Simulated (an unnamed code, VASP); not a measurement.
# Bi in VASP and in the unnamed code

POSCAR

```
Bi
1.0
    2.2672586491      1.3090023913      4.1166667488
   -2.2672586491      1.3090023913      4.1166667488
    0.0000000000     -2.6180047827      4.1166667487
Bi
2
Direct
    0.2317091399      0.2317091399      0.2317091399
    0.7682908601      0.7682908601      0.7682908601
```

INCAR.step1

```
  PREC = Accurate
  ENCUT = 520
  ISMEAR = 0
  SIGMA = 0.01
  LREAL = F
  LASPH = T
  NELM = 80
  NBANDS = 22
  GGA = PE
  ALGO = Normal
  EDIFF = 1E-4
  LWAVE = T
  LCHARG = F
```

Contents of INCAR.step2:

```
  PREC = Accurate
  ENCUT = 520
  EDIFF = 1E-6
  ISMEAR = 0
  SIGMA = 0.01
  LREAL = F
  LASPH = T
  NELM = 80
  ALGO = Normal
  ISIF = 2
  LWAVE = F
  LCHARG = F
  METAGGA = R2SCAN
  LMIXTAU = T
  NBANDS = 22
  ISTART = 1
```

KPOINTS

```
regular mesh
0
Gamma
  9 9 9
```

Input for the unnamed code:

```yaml
crystal:
  lattice:
    - [2.2672586491, 1.3090023913, 4.1166667488]
    - [-2.2672586491, 1.3090023913, 4.1166667488]
    - [0.0, -2.6180047827, 4.1166667487]
  atoms:
    - { symbol: Bi, position: [0.2317091399, 0.2317091399, 0.2317091399] }
    - { symbol: Bi, position: [0.7682908601, 0.7682908601, 0.7682908601] }
hamiltonian:
  xc: r2scan
  pseudopotentials:
    kind: paw
    paw:
      Bi: "pseudopotentials/Bi.paw"
basis:
  ecutwfc: 500
  fft_grid_basis: typed
kpoints:
  mp_grid: { grid: [9, 9, 9], shift: [0, 0, 0] }
magnetization:
  spin_polarized: false
scf:
  occupations: { method: gaussian, width: 0.01 }
  lower_state_search: "off"
output:
  stress: true
```

Alike in both runs: task single point; functional r2SCAN; k mesh 9 × 9 × 9; occupations gaussian, width 0.01 eV; no spin polarisation.

|  | VASP | unnamed code |
| --- | --- | --- |
| version | VASP 6.6.1 | unnamed code |
| potentials or method | VASP PAW PBE potentials, release 64 (Bi_d) | plane waves (500 eV) with PAW, scalar-relativistic |
| plane-wave cutoff (eV) | 520 | 500 |
| valence electrons in the cell | 30 | 30 |

```csv
,VASP,unnamed code,unnamed code less VASP
pressure (GPa),0.0,0.0,+0.05
"traceless stress, the component that is largest in VASP (GPa)",-0.07,-0.07,-0.002
```

VASP's potentials were made for PBE, not for r2SCAN.

Spin-orbit coupling is off throughout.

How long it took:

|  | VASP | unnamed code |
| --- | --- | --- |
| wall time | not given | 9.4 s |
| run on | 1 core | 2 threads |
| processor | Intel Xeon Platinum 8488C (Sapphire Rapids) | Arm Neoverse V1 |
| launch command | `mpirun -np 1 vasp_std > vasp.out` | `dft run input.yaml --threads 2 --pin off --max-ram 5120MiB --backend cpu --events-out ev --progress --plain --runs-dir out` |

Each run was timed once on a host shared with other jobs, which can slow it. A run may also have computed things that aren't shown. The unnamed code was a development build.
